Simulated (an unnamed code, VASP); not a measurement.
## MgSe in VASP and in the unnamed code

File INCAR:

```
  PREC = Accurate
  ENCUT = 600
  EDIFF = 1E-6
  ISMEAR = -1
  SIGMA = 0.01
  LREAL = F
  LASPH = T
  NELM = 120
  ALGO = Normal
  ISIF = 2
  LWAVE = F
  LCHARG = F
  GGA = PE
  NBANDS = 16
  GGA_COMPAT = F
```

The input KPOINTS:

```
Automatic mesh
0
Gamma
  7 7 4
```

The input POSCAR:

```
MgSe
1.0
    4.2494247646      0.0000000000      0.0000000000
   -2.1247123823      3.6801097976      0.0000000000
    0.0000000000      0.0000000000      6.8618629723
Mg Se
2 2
Direct
    0.6666666667      0.3333333333      0.4983122400
    0.3333333333      0.6666666667      0.9983122400
    0.6666666667      0.3333333333      0.8766877600
    0.3333333333      0.6666666667      0.3766877600
```

Input for the unnamed code:

```yaml
crystal:
  lattice:
    - [4.2494247646, 0.0, 0.0]
    - [-2.1247123823, 3.6801097976, 0.0]
    - [0.0, 0.0, 6.8618629723]
  atoms:
    - { symbol: Mg, position: [0.6666666667, 0.3333333333, 0.49831224] }
    - { symbol: Mg, position: [0.3333333333, 0.6666666667, 0.99831224] }
    - { symbol: Se, position: [0.6666666667, 0.3333333333, 0.87668776] }
    - { symbol: Se, position: [0.3333333333, 0.6666666667, 0.37668776] }
kpoints:
  mp_grid: { grid: [7, 7, 4] }
  band_path:
    path:
      - [0.0, 0.0, 0.0]
      - [0.5, 0.0, 0.0]
      - [0.3333333333, 0.3333333333, 0.0]
      - [0.0, 0.0, 0.0]
      - [0.0, 0.0, 0.5]
      - [0.5, 0.0, 0.5]
      - [0.3333333333, 0.3333333333, 0.5]
      - [0.0, 0.0, 0.5]
      - [0.5, 0.0, 0.5]
    npoints: 5
scf:
  occupations: { method: fermi_dirac, width: 0.01 }
hamiltonian:
  xc: pbe
  pseudopotentials: { kind: all_electron, lapw: { basis_error: 0.0005 } }
output:
  forces: true
  stress: true
  eigenvalues: true
```

Change from the starting cell: volume scaled by 1.02.

Alike in both runs: task single point; functional PBE; k mesh 7 × 7 × 4; occupations fermi-dirac, width 0.01 eV; no spin polarisation.

|  | VASP | unnamed code |
| --- | --- | --- |
| version | VASP 6.6.1 | unnamed code |
| potentials or method | VASP PAW PBE potentials, release 64 (Mg, Se), cutoff 600 eV | all-electron LAPW, scalar-relativistic |

```tsv
	VASP	unnamed code	unnamed code less VASP
gap on the k mesh at the Fermi level (eV)	2.57	2.58	+0.003
pressure (GPa)	0.1	0.2	+0.05
rms of the force components (eV/Å)	0.005	0.005	+0.0003
```

Atom by atom the forces differ by 0.000 eV/Å (rms over components). The unnamed code ran all-electron here, and VASP with PAW potentials.

Run times:

|  | VASP | unnamed code |
| --- | --- | --- |
| wall time | not given | 35 s |
| run on | 1 core | 1 thread |
| processor | AMD EPYC 7R43 (Zen 3) | Intel Xeon Platinum 8488C (Sapphire Rapids) |
| launch command | `mpirun -np 1 vasp_std > vasp.out` | `dft run input.yaml --threads 1 --pin off --max-ram 6144MiB --backend cpu --events-out ev --progress --plain --runs-dir out` |

Each time is that of a single run on a host shared with other jobs, which can slow it. A time includes anything else that the run computed. The unnamed code was a development build. These times show the scale of the cost.
